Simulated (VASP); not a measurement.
# ZnS (P6_3mc) in VASP: electric field gradients with PBE

Aim: the electric field gradients of ZnS with PBE.

Program: VASP 6.6.1. These are calculated values, not measurements. Logs are shortened: lines on timing, memory, paths and dates and some standing lists are left out, and cuts for length are marked.

## (1) The cell of the first run

It takes space group P6_3mc (No. 186, hexagonal). The conventional cell has a = 3.809 Å, b = 3.809 Å, c = 12.453 Å, α = 90.00°, β = 90.00°, γ = 120.00°. Zn (site symmetry 3m) has 4 S at 2.33 to 2.34 Å within 3.1 Å. Within 3.1 Å of Zn (site symmetry 3m) lie 4 S at 2.33 Å. Within 3.1 Å of S (site symmetry 3m) lie 4 Zn at 2.33 to 2.34 Å. Within 3.1 Å of S (site symmetry 3m) lie 4 Zn at 2.33 Å.

## (2) Electric field gradients, PBE

The input, INCAR:

```
PREC = Accurate
ENCUT = 520
EDIFF = 1E-8
ISMEAR = -1
SIGMA = 0.02
LREAL = False
LASPH = True
NELM = 80
ALGO = Normal
ISIF = 2
LWAVE = False
LCHARG = False
GGA = PE
LEFG = True
NBANDS = 46
```

The input, KPOINTS:

```
Automatic mesh
0
Gamma
  8 8 3
```

The input, POSCAR:

```
ZnS
1.0
    3.8089500615      0.0000000000      0.0000000000
   -1.9044750307      3.2986475150      0.0000000000
    0.0000000000      0.0000000000     12.4525986900
Zn S
4 4
Direct
    0.6666666667      0.3333333333      0.7499255000
    0.3333333333      0.6666666667      0.2499255000
    0.0000000000      0.0000000000      0.5000013000
    0.0000000000      0.0000000000      0.0000013000
    0.6666666667      0.3333333333      0.9377315200
    0.3333333333      0.6666666667      0.4377315200
    0.0000000000      0.0000000000      0.6873406800
    0.0000000000      0.0000000000      0.1873406800
```

Potentials or basis: VASP PAW PBE potentials, release 64 (Zn, S).

Command:

```bash
> cat potpaw_PBE.64/Zn/POTCAR potpaw_PBE.64/S/POTCAR > POTCAR
> mpirun -np 1 vasp_std > vasp.out
```

OUTCAR:

```text
PREC = Accurate
   ENCUT = 520
   EDIFF = 1E-8
   ISMEAR = -1
   LREAL = False
   LASPH = True
   NELM = 80
   ISIF = 2
   GGA = PE

 ion  position               nearest neighbor table
   1  0.667  0.333  0.750-   7 2.33   7 2.33   7 2.33   5 2.34
   2  0.333  0.667  0.250-   8 2.33   8 2.33   8 2.33   6 2.34
   3  0.000  0.000  0.500-   6 2.33   6 2.33   6 2.33   7 2.33
   4  0.000  0.000  0.000-   5 2.33   5 2.33   5 2.33   8 2.33
   5  0.667  0.333  0.938-   4 2.33   4 2.33   4 2.33   1 2.34
   6  0.333  0.667  0.438-   3 2.33   3 2.33   3 2.33   2 2.34
   7  0.000  0.000  0.687-   3 2.33   1 2.33   1 2.33   1 2.33
   8  0.000  0.000  0.187-   4 2.33   2 2.33   2 2.33   2 2.33

  LATTYP: Found a hexagonal cell.
 ALAT       =     3.8089500615
 C/A-ratio  =     3.2692995416

  Lattice vectors:

 A1 = (   3.8089500615,   0.0000000000,   0.0000000000)
 A2 = (  -1.9044750307,   3.2986475150,   0.0000000000)
 A3 = (   0.0000000000,   0.0000000000,  12.4525986900)

Analysis of symmetry for initial positions (statically):
=====================================================================
 Subroutine PRICEL returns:
 Original cell was already a primitive cell.

 Routine SETGRP: Setting up the symmetry group for a
 hexagonal supercell.

 Subroutine GETGRP returns: Found 12 space group operations
 (whereof  6 operations were pure point group operations)
 out of a pool of 24 trial point group operations.

The static configuration has the point symmetry C_3v.
 The point group associated with its full space group is C_6v.

Analysis of symmetry for dynamics (positions and initial velocities):
=====================================================================
 Subroutine PRICEL returns:
 Original cell was already a primitive cell.

 Routine SETGRP: Setting up the symmetry group for a
 hexagonal supercell.

 Subroutine GETGRP returns: Found 12 space group operations
 (whereof  6 operations were pure point group operations)
 out of a pool of 24 trial point group operations.

The dynamic configuration has the point symmetry C_3v.
 The point group associated with its full space group is C_6v.

 Subroutine INISYM returns: Found 12 space group operations
 (whereof  6 operations are pure point group operations),
 and found     1 'primitive' translations

----------------------------------------------------------------------------------------

                                     Primitive cell

  volume of cell :     156.4592

  direct lattice vectors                    reciprocal lattice vectors
     3.808950062  0.000000000  0.000000000     0.262539541  0.151577275  0.000000000
    -1.904475031  3.298647515  0.000000000     0.000000000  0.303154549  0.000000000
     0.000000000  0.000000000 12.452598690     0.000000000  0.000000000  0.080304523

  length of vectors
     3.808950062  3.808950061 12.452598690     0.303154549  0.303154549  0.080304523

  position of ions in fractional coordinates (direct lattice)
     0.666666667  0.333333333  0.749925500
     0.333333333  0.666666667  0.249925500
     0.000000000  0.000000000  0.500001300
     0.000000000  0.000000000  0.000001300
     0.666666667  0.333333333  0.937731520
     0.333333333  0.666666667  0.437731520
     0.000000000  0.000000000  0.687340680
     0.000000000  0.000000000  0.187340680

  ion indices of the primitive-cell ions
   primitive index   ion index
                 1           1
                 2           2
                 3           3
                 4           4
                 5           5
                 6           6
                 7           7
                 8           8

----------------------------------------------------------------------------------------

 KPOINTS: Automatic mesh

Automatic generation of k-mesh.
 Grid dimensions read from file:
[... 63 lines left out ...]
   NSW    =      0    number of steps for IOM
   IBRION =     -1    ionic relax: 0-MD 1-quasi-New 2-CG
   NFREE  =      0    steps in history (QN), initial steepest desc. (CG)
   ISIF   =      2    stress and relaxation
   ISYM   =      2    0-nonsym 1-usesym 2-fastsym
   POTIM  = 0.5000    time-step for ionic-motion
   TEBEG  =    0.0;   TEEND  =   0.0 temperature during run
   PSTRESS=    0.0 pullay stress
   NELECT =      72.0000    total number of electrons
   NUPDOWN=      -1.0000    fix difference up-down
   EMIN   =  10.00;   EMAX   =-10.00  energy-range for DOS
   EFERMI =   0.00;   METHOD = LEGACY
   ISMEAR =    -1;   SIGMA  =   0.02  broadening in eV -4-tet -1-fermi 0-gaus
   EFERMI_NEDOS =   21; number of points for ismear=-14 and -15
   IALGO  =     38    algorithm
   IMIX   =      4    mixing-type and parameters
     AMIX     =   0.40;   BMIX     =  1.00
     AMIX_MAG =   1.60;   BMIX_MAG =  1.00
  volume/ion in A,a.u.               =      19.56       131.98
  Fermi-wavevector in a.u.,A,eV,Ry     =   1.263917  2.388457 21.735124  1.597487
  Thomas-Fermi vector in A             =   2.397249
   LORBIT       =      0    0 simple, 1 ext, 2 COOP (PROOUT), +10 PAW based schemes
   GGA     = PE    functional components
   LHFCALC =     F    Hartree Fock is set to
   AEXX    =    0.0000 exact exchange contribution
   IVDW    =     0    specifies the selected vdW correction
   LEPSILON=     F    determine dielectric tensor
   LRPA    =     F    only Hartree local field effects (RPA)
 non-spin polarized calculation
  energy-cutoff  :      520.00
  volume of cell :      156.46
 maximum number of plane-waves:      4239
   NGX = 15   NGY = 15   NGZ = 47

 number of electron      71.9999973 magnetization

 Free energy of the ion-electron system (eV)
  ---------------------------------------------------
  ext. energy  EPLUGINS =         0.00000000
  ---------------------------------------------------
  free energy    TOTEN  =       -27.35899210 eV

  energy without entropy =      -27.35899210  energy(sigma->0) =      -27.35899210

 E-fermi :   2.6345     XC(G=0):  -9.6676

 val. band max:        2.1941864722   @ k =   0.0000   0.0000   0.0000
 cond. band min:       4.3862280302   @ k =   0.0000   0.0000   0.0000
 fundamental gap:      2.1920415580
 Fermi energy:         2.6344905559

 k-point     1 :       0.0000    0.0000    0.0000
  band No.  band energies     occupation
      1     -11.0172      2.00000
      2     -10.5921      2.00000
      3     -10.5804      2.00000
      4     -10.0707      2.00000
      5      -4.1776      2.00000
      6      -4.1738      2.00000
[... 969 lines left out ...]
     45       9.5409      0.00000
     46       9.8029      0.00000

------------------------ aborting loop because EDIFF is reached ----------------------------------------

  FORCE on cell =-STRESS in cart. coord.  units (eV):
  Direction    XX          YY          ZZ          XY          YZ          ZX
  --------------------------------------------------------------------------------------
  -------------------------------------------------------------------------------------
  Total        2.3818022      2.3818022      2.4598828      0.0000000      0.0000000      0.0000000
  in kB       24.3901852     24.3901852     25.1897474      0.0000000      0.0000000      0.0000000
  external PRESSURE =      24.6567059 kB  Pullay stress =       0.0000000 kB

 VOLUME and BASIS-vectors are now :
 -----------------------------------------------------------------------------
  energy-cutoff  :      520.00
  volume of cell :      156.46
      direct lattice vectors                 reciprocal lattice vectors
     3.808950062  0.000000000  0.000000000     0.262539541  0.151577275  0.000000000
    -1.904475031  3.298647515  0.000000000     0.000000000  0.303154549  0.000000000
     0.000000000  0.000000000 12.452598690     0.000000000  0.000000000  0.080304523

 POSITION                                       TOTAL-FORCE (eV/Angst)
 -----------------------------------------------------------------------------------
      1.90448      1.09955      9.33852        -0.000000      0.000000      0.012354
     -0.00000      2.19910      3.11222         0.000000     -0.000000      0.012354
      0.00000      0.00000      6.22632         0.000000     -0.000000      0.008523
      0.00000      0.00000      0.00002        -0.000000     -0.000000      0.008523
      1.90448      1.09955     11.67719        -0.000000     -0.000000     -0.013534
     -0.00000      2.19910      5.45089        -0.000000     -0.000000     -0.013534
      0.00000      0.00000      8.55918        -0.000000     -0.000000     -0.007342
      0.00000      0.00000      2.33288         0.000000     -0.000000     -0.007342
 -----------------------------------------------------------------------------------
    total drift:                               -0.000001     -0.000002      0.000215

  FREE ENERGIE OF THE ION-ELECTRON SYSTEM (eV)
  ---------------------------------------------------
  free  energy   TOTEN  =       -27.3589921032 eV

  energy  without entropy=      -27.3589921031  energy(sigma->0) =      -27.35899210

 Electric field gradients (V/A^2)
---------------------------------------------------------------------
 ion       V_xx      V_yy      V_zz      V_xy      V_xz      V_yz
---------------------------------------------------------------------
   1       0.007     0.014    -0.021     0.006    -0.000     0.000
   2       0.007     0.014    -0.021     0.006     0.000    -0.000
   3      -0.607    -0.606     1.214     0.001    -0.000     0.000
   4      -0.607    -0.606     1.214     0.001     0.000    -0.000
   5      -0.703    -0.704     1.407    -0.000     0.000    -0.000
   6      -0.703    -0.704     1.407    -0.000    -0.000     0.000
   7      -0.269    -0.268     0.537     0.001    -0.000     0.000
   8      -0.269    -0.268     0.537     0.001     0.000    -0.000
---------------------------------------------------------------------

 Electric field gradients after diagonalization (V/A^2)
 (convention: |V_zz| > |V_xx| > |V_yy|)
----------------------------------------------------------------------
 ion       V_xx      V_yy      V_zz     asymmetry (V_yy - V_xx)/ V_zz
----------------------------------------------------------------------
   1       0.017     0.004    -0.021       0.603
   2       0.017     0.004    -0.021       0.603
   3      -0.608    -0.606     1.214       0.002
   4      -0.608    -0.606     1.214       0.002
   5      -0.704    -0.703     1.407       0.001
   6      -0.704    -0.703     1.407       0.001
   7      -0.269    -0.268     0.537       0.002
   8      -0.269    -0.268     0.537       0.002
----------------------------------------------------------------------

           NMR quadrupolar parameters

 Cq : quadrupolar parameter    Cq=e*Q*V_zz/h
 eta: asymmetry parameters     (V_yy - V_xx)/ V_zz
 Q  : nuclear electric quadrupole moment in mb (millibarn)
----------------------------------------------------------------------
 ion       Cq(MHz)       eta       Q (mb)
----------------------------------------------------------------------
   1      -0.000       0.603       1.000
   2      -0.000       0.603       1.000
   3       0.003       0.002       1.000
   4       0.003       0.002       1.000
   5       0.003       0.001       1.000
   6       0.003       0.001       1.000
   7       0.001       0.002       1.000
   8       0.001       0.002       1.000
----------------------------------------------------------------------
```

Wall time 4.2 min (1 thread of AMD EPYC 7R43 (Zen 3), shared host); peak memory 0.27 GiB.

Results:

* Free energy: -27.3590 eV
* Pressure: 2.5 GPa
* Largest force: 0.014 eV/Å
* Band gap on the k mesh: 2.19 eV
* Largest electric field gradient by atom: Zn -0.0, +1.2 (each value once); S +1.4, +0.5 (each value once) V/Å²

Forces in eV/Å, atoms in the order of the input:
```
Zn   0.000  0.000  0.012
Zn   0.000  0.000  0.012
Zn   0.000  0.000  0.009
Zn   0.000  0.000  0.009
S    0.000  0.000 -0.014
S    0.000  0.000 -0.014
S    0.000  0.000 -0.007
S    0.000  0.000 -0.007
```

Electric field gradients, principal values (V/Å²):
```tsv
atom	least	middle	greatest (by size)
1 Zn	0.004	0.017	-0.021
2 Zn	0.004	0.017	-0.021
3 Zn	-0.606	-0.608	1.214
4 Zn	-0.606	-0.608	1.214
5 S	-0.703	-0.704	1.407
6 S	-0.703	-0.704	1.407
7 S	-0.268	-0.269	0.537
8 S	-0.268	-0.269	0.537
```

Caveat: without QUAD_EFG the Cq values of the log hold for a quadrupole moment of 1 mb, not for the nuclei. A k mesh can miss the band edges.
